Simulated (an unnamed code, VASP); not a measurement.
# Te: VASP beside the unnamed code

File INCAR:

```
  PREC = Accurate
  ENCUT = 520
  EDIFF = 1E-7
  ISMEAR = -1
  SIGMA = 0.1
  LREAL = F
  LASPH = T
  NELM = 80
  ALGO = Normal
  ISIF = 2
  LWAVE = F
  LCHARG = F
  GGA = PE
  NBANDS = 13
```

File KPOINTS:

```
Automatic mesh
0
Gamma
  10 10 10
```

Contents of POSCAR:

```
Te
1.0
    0.0000000000      3.1594918128      3.1594918128
    3.1594918128      0.0000000000      3.1594918128
    3.1594918128      3.1594918128      0.0000000000
Te
2
Direct
   -0.1250000000     -0.1250000000     -0.1250000000
    0.1250000000      0.1250000000      0.1250000000
```

Input for the unnamed code:

```yaml
crystal:
  lattice:
    - [0.0, 3.1594918128, 3.1594918128]
    - [3.1594918128, 0.0, 3.1594918128]
    - [3.1594918128, 3.1594918128, 0.0]
  atoms:
    - { symbol: Te, position: [-0.125, -0.125, -0.125] }
    - { symbol: Te, position: [0.125, 0.125, 0.125] }
kpoints:
  mp_grid: { grid: [10, 10, 10] }
scf:
  occupations: { method: fermi_dirac, width: 0.1 }
hamiltonian:
  xc: pbe
  pseudopotentials: { kind: all_electron, lapw: { basis_error: 0.001 } }
output:
  forces: true
  stress: true
  eigenvalues: true
  populations: true
```

Change from the starting cell: volume scaled by 0.68, LAPW.

Alike in both runs: task single point; functional PBE; k mesh 10 × 10 × 10; occupations fermi-dirac, width 0.1 eV; no spin polarisation.

```csv
,VASP,unnamed code
version,VASP 6.6.1,unnamed code
potentials or method,"VASP PAW PBE potentials, release 64 (Te), cutoff 520 eV","all-electron LAPW, scalar-relativistic"
```

|  | VASP | unnamed code | unnamed code less VASP |
| --- | --- | --- | --- |
| pressure (GPa) | 23.3 | 23.2 | -0.12 |

The unnamed code ran all-electron here, and VASP with PAW potentials.

Spin-orbit coupling is off throughout.

Cost of the runs:

- unnamed code: 8.1 s of wall time on 1 thread of an Intel Xeon 6975P-C (Granite Rapids), started by `dft run input.yaml --threads 1 --pin off --max-ram 2048MiB --backend cpu --events-out ev --progress --plain --runs-dir out`.

Each run was timed once on a host shared with other jobs, which can slow it. A run may also have computed things that aren't shown. The unnamed code was a development build.
